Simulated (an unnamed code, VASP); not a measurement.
## Ca2Si3N3: VASP beside the unnamed code

INCAR

```
ALGO = Fast
EDIFF = 1E-7
ENCUT = 520
GGA = PE
ISIF = 2
ISMEAR = 0
LASPH = True
LCHARG = True
LELF = True
LREAL = False
LVHAR = True
LWAVE = False
NBANDS = 34
NELM = 100
PREC = Accurate
SIGMA = 0.2
```

File KPOINTS:

```
k-points
0
Gamma
  6 6 6
```

The input POSCAR:

```
Ca2Si3N3
1.0
    3.5096181884      2.0262790059      2.8149272176
   -3.5096181884      2.0262790059      2.8149272176
    0.0000000000     -4.0525580117      2.8149272176
Ca Si N
2 3 3
Direct
    0.8198506767      0.8198506767      0.8198506767
    0.1801493233      0.1801493233      0.1801493233
    0.3067399242      0.5000000000      0.6932600758
    0.6932600758      0.3067399242      0.5000000000
    0.5000000000      0.6932600758      0.3067399242
    0.6925986700      1.0000000000      0.3074013300
    0.3074013300      0.6925986700      1.0000000000
    1.0000000000      0.3074013300      0.6925986700
```

Input for the unnamed code:

```yaml
crystal:
  lattice:
    - [3.509618258, 2.026279046, 2.8149272087]
    - [-3.509618258, 2.026279046, 2.8149272087]
    - [0.0, -4.052558092, 2.8149272087]
  atoms:
    - { symbol: Ca, position: [0.8198506772, 0.8198506772, 0.8198506772] }
    - { symbol: Ca, position: [0.1801493228, 0.1801493228, 0.1801493228] }
    - { symbol: Si, position: [0.3067399247, 0.5, 0.6932600753] }
    - { symbol: Si, position: [0.6932600753, 0.3067399247, 0.5] }
    - { symbol: Si, position: [0.5, 0.6932600753, 0.3067399247] }
    - { symbol: "N", position: [0.6925986891, 0.0, 0.3074013109] }
    - { symbol: "N", position: [0.3074013109, 0.6925986891, 1.0] }
    - { symbol: "N", position: [1.0, 0.3074013109, 0.6925986891] }
basis:
  ecutwfc: 420
kpoints:
  mp_grid: { grid: [6, 6, 6] }
hamiltonian:
  xc: pbe
scf:
  occupations: { method: gaussian, width: 0.2 }
  lower_state_search: "off"
output:
  forces: true
  stress: true
  eigenvalues: true
```

Alike in both runs: task single point; functional PBE; k mesh 6 × 6 × 6; occupations gaussian, width 0.2 eV; no spin polarisation.

|  | VASP | unnamed code |
| --- | --- | --- |
| version | VASP 6.6.1 | unnamed code |
| potentials or method | VASP PAW PBE potentials, release 64 (Ca_sv, Si, N) | scalar-relativistic, plane waves, PAW |
| plane-wave cutoff (eV) | 520 | 420 |
| valence electrons in the cell | 47 | 47 |

```tsv
	VASP	unnamed code	unnamed code less VASP
gap on the k mesh at the Fermi level (eV)	none	none	-
pressure (GPa)	0.1	0.0	-0.03
rms of the force components (eV/Å)	0.008	0.002	-0.0061
```

Atom by atom the forces differ by 0.007 eV/Å (rms over components). A gap of «none» marks a metal or a gap that the smearing closes.

How long it took:

|  | VASP | unnamed code |
| --- | --- | --- |
| wall time | not given | 9.3 s |
| run on | 1 core | 1 thread |
| processor | virtual AMD Turin | Intel Xeon Platinum 8488C (Sapphire Rapids) |
| launch command | `mpirun -np 1 vasp_std > vasp.out` | `dft run input.yaml --threads 1 --pin off --max-ram 2560MiB --backend cpu --events-out ev --progress --plain --runs-dir out` |

Each run was timed once on a host shared with other jobs, which can slow it. A run may also have computed things that aren't shown. The unnamed code was a development build. These times show the scale of the cost.
